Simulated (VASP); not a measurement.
Set up this calculation in VASP 6.6.1, as the native input.

- Task: single point
- Functional: PBE
- Dispersion: D3(BJ)
- Potentials or basis: VASP PAW PBE potentials, release 64 (In_d)
- Cutoff: 520 eV
- k mesh: 15 × 15 × 8
- Occupations: gaussian, width 0.1 eV
- Spin: no spin polarisation
- Dipole correction: no
- Further INCAR settings: ALGO = Fast; EDIFF = 1e-07; NBANDS = 20

The structure of In lies in POSCAR:

```
In
1.0
    3.3662167159      0.0000000000      0.0000000000
   -1.6831083580      2.9152291906      0.0000000000
    0.0000000000      0.0000000000      5.2223377169
In
2
Direct
    0.3333333339      0.6666666661      0.2500000000
    0.6666666661      0.3333333339      0.7500000000
```

This isn't the form of In at room conditions, which is tetragonal.

This cell differs from its parent crystal: uniaxial strain along c: -4.5 %.

One way to write it, as run:

INCAR

```
SYSTEM = In
PREC = Accurate
ENCUT = 520
EDIFF = 1E-7
ISMEAR = 0
SIGMA = 0.1
LREAL = .FALSE.
LASPH = .TRUE.
NELM = 80
ALGO = Fast
ISIF = 2
LWAVE = .FALSE.
LCHARG = .FALSE.
GGA = PE
IVDW = 12
NBANDS = 20
```

KPOINTS

```
regular mesh
0
G
  15 15 8
  0 0 0
```

Potentials or basis: VASP PAW PBE potentials, release 64 (In_d).

The run is started by

```console
$ cat potpaw_PBE.64/In_d/POTCAR > POTCAR
$ mpirun -np 1 vasp_std > vasp.out
```

Results of the run:

| Item | Value |
| --- | --- |
| Pressure | 1.2 GPa |
| Band gap on the k mesh | zero (bands 13 and 14 overlap by 7.00 eV) |
| Dispersion energy per atom | -0.345 eV |

Caveat: the cell differs from its parent crystal (uniaxial strain along c: -4.5 %); spin-orbit coupling is left out, which moves the levels of the heavy elements.

It took 110 s on 1 thread of AMD EPYC 9R45 96-Core Processor (Zen 5), on a shared host, peak memory 0.23 GiB.
